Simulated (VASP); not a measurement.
CdSiN2: single point with PBE

Crystal: CdSiN2.

```xyz
4
Lattice="3.1230 0.0000 0.0000 0.0000 3.1230 0.0000 0.0000 0.0000 5.2389" Properties=species:S:1:pos:R:3 pbc="T T T"
Cd    0.0000    0.0000    0.0000
N     0.0000    1.5615    1.6755
N     1.5615    0.0000    3.5635
Si    1.5615    1.5615    2.6195
```

- Program: VASP 6.6.1
- Task: single point
- Functional: PBE
- Potentials or basis: VASP PAW PBE potentials, release 64 (Cd, N, Si)
- Cutoff: 520 eV
- k mesh: 8 × 8 × 4
- Occupations: gaussian, width 0.01 eV
- Spin: no spin polarisation

```
Pressure               : -8.7 GPa
Largest force          : 0.276 eV/Å
Band gap on the k mesh : 0.70 eV (least direct gap 0.76 eV)
```

Forces on the atoms (eV/Å):
```
Cd   0.000  0.000  0.000
N    0.000  0.000  0.276
N    0.000  0.000 -0.276
Si   0.000  0.000  0.000
```

Levels at points of the mesh, in eV from the valence-band top:
| k point | band 10 | band 11 | band 12 | band 13 | band 14 | band 15 | band 16 | band 17 |
| --- | --- | --- | --- | --- | --- | --- | --- | --- |
| (0.00, 0.00, 0.00) | -3.78 | -2.29 | -0.05 | -0.05 | 0.70 | 3.97 | 5.64 | 10.12 |
| (0.50, 0.00, 0.00) | -3.11 | -3.03 | -2.98 | -0.08 | 3.93 | 4.69 | 4.84 | 8.84 |
| (0.50, 0.50, 0.00) | -3.57 | -2.43 | -2.43 | -1.47 | 2.85 | 2.85 | 6.00 | 6.87 |
| (0.00, 0.00, 0.50) | -3.50 | -3.50 | -0.42 | -0.42 | 3.35 | 3.55 | 3.82 | 7.75 |
| (0.50, 0.00, 0.50) | -3.13 | -1.79 | -1.29 | 0.00 | 2.86 | 3.55 | 5.68 | 8.51 |
| (0.50, 0.50, 0.50) | -3.79 | -3.20 | -3.20 | -1.79 | 5.34 | 5.34 | 7.11 | 7.11 |

Run time: 28 s on 1 thread of Intel Xeon 8481C, with other jobs on the host, peak memory 0.19 GiB.

Caveat: the cell stands under tension; semilocal functionals underestimate gaps, and a narrow one can read as zero. A k mesh can miss the band edges.
